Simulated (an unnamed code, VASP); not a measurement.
**One calculation of Hf2Ge3Ru, two programs**

```
Hf Ge Ru
1.0
     3.54226    0.00000    0.00000
     0.00000    3.54226    0.00000
     0.00000    0.00000    8.87604
Hf Ge Ru
2 3 1
Direct
  0.00000 0.50000 0.75454
  0.50000 0.00000 0.24546
  0.50000 0.50000 0.00000
  0.00000 0.50000 0.42365
  0.50000 0.00000 0.57635
  0.00000 0.00000 0.00000
```

Change from the starting cell: species swapped into the Hf2CuSb3 type (P-4m2, No. 115).

Alike in both runs: functional PBE; k mesh 10 × 10 × 4; occupations gaussian, width 0.1 eV; no spin polarisation.

The unnamed code relaxed the structure, and its values are those at the end. VASP's run is a single point on that final structure, the one shown.

|  | VASP | unnamed code |
| --- | --- | --- |
| version | VASP 6.6.1 | unnamed code |
| potentials or method | VASP PAW PBE potentials, release 64 (Hf_pv, Ge_d, Ru_pv) | scalar-relativistic, plane waves, PAW |
| plane-wave cutoff (eV) | 520 | 420 |
| valence electrons in the cell | 76 | 110 |

```csv
,VASP,unnamed code,unnamed code less VASP
gap on the k mesh at the Fermi level (eV),none,none,-
pressure (GPa),-0.3,0.0,+0.32
rms of the force components (eV/Å),0.013,0.000,-0.0127
```

A gap of «none» marks a metal or a gap that the smearing closes. VASP's potentials hold 76 valence electrons a cell and the unnamed code's 110, so a difference there can come from the potentials and not from the codes.

Neither program's run includes spin-orbit coupling.

Time and hardware:

- unnamed code: 254 s of wall time on 1 thread of an Arm Neoverse V2, started by `dft run input.yaml --threads 1 --pin off --max-ram 2560MiB --backend cpu --events-out ev --progress --plain --runs-dir out`.

Each run was timed once on a host shared with other jobs, which can slow it. The unnamed code's time covers its whole relaxation, of 6 steps. The unnamed code was a development build.
